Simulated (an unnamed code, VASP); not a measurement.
# Two plane-wave programs on Tl

INCAR

```
SYSTEM = Tl
PREC     = Accurate       ! precision mode
ENCUT    = 520            ! plane-wave cutoff, eV
EDIFF    = 1E-6           ! SCF threshold, eV
ISMEAR   = -1             ! smearing method
SIGMA    = 0.1            ! smearing width, eV
LREAL    = .False.        ! projectors in reciprocal space
LASPH    = .True.         ! aspherical terms in the spheres
NELM     = 60             ! most SCF steps
ALGO     = Normal         ! electronic algorithm
ISIF     = 2              ! what is computed and relaxed
LWAVE    = .False.        ! write WAVECAR
LCHARG   = .False.        ! write CHGCAR
GGA      = RE             ! functional
NBANDS   = 26             ! bands
```

KPOINTS

```
Automatic mesh
0
Gamma
  7 7 10
  0 0 0
```

POSCAR

```
Tl
1.0
    5.6515100371      0.0000000000      0.0000000000
   -2.8257550185      4.8943512618      0.0000000000
    0.0000000000      0.0000000000      3.4751698143
Tl
3
Direct
    1.0000000000      1.0000000000      1.0000000000
    0.3333333333      0.6666666667      0.5000000000
    0.6666666667      0.3333333333      0.5000000000
```

Input for the unnamed code:

```yaml
crystal:
  lattice:
    - [5.6515100371, 0.0, 0.0]
    - [-2.8257550185, 4.8943512618, 0.0]
    - [0.0, 0.0, 3.4751698143]
  atoms:
    - { symbol: Tl, position: [1.0, 1.0, 1.0] }
    - { symbol: Tl, position: [0.3333333333, 0.6666666667, 0.5] }
    - { symbol: Tl, position: [0.6666666667, 0.3333333333, 0.5] }
hamiltonian:
  xc: revpbe
  pseudopotentials:
    kind: paw
    paw:
      Tl: "pseudopotentials/Tl.paw"
basis:
  ecutwfc: 420
  fft_grid_basis: typed
kpoints:
  mp_grid: { grid: [7, 7, 10], shift: [0, 0, 0] }
magnetization:
  spin_polarized: false
scf:
  occupations: { method: fermi_dirac, width: 0.1 }
  lower_state_search: "off"
output:
  stress: true
```

Alike in both runs: task single point; functional revPBE; k mesh 7 × 7 × 10; occupations fermi-dirac, width 0.1 eV; no spin polarisation.

```csv
,VASP,unnamed code
version,VASP 6.6.1,unnamed code
potentials or method,"VASP PAW PBE potentials, release 64 (Tl_d)","plane waves (420 eV) with PAW, scalar-relativistic"
plane-wave cutoff (eV),520,420
valence electrons in the cell,39,39
```

|  | VASP | unnamed code | unnamed code less VASP |
| --- | --- | --- | --- |
| pressure (GPa) | 0.9 | 0.9 | +0.06 |

VASP's potentials were made for PBE, not for revPBE. The functional is the same, so the differences come from potentials, cutoffs and numerics.

Neither program's run includes spin-orbit coupling.

Run times:

|  | unnamed code | VASP |
| --- | --- | --- |
| wall time | 2.7 s | not given |
| run on | 2 threads | 1 core |
| processor | Arm Neoverse V1 | Intel Xeon 6975P-C (Granite Rapids) |
| launch command | not recorded | `mpirun -np 1 vasp_std > vasp.out` |

Each time is that of a single run on a shared host, so it is rough. A time includes anything else that the run computed. The unnamed code was a development build.
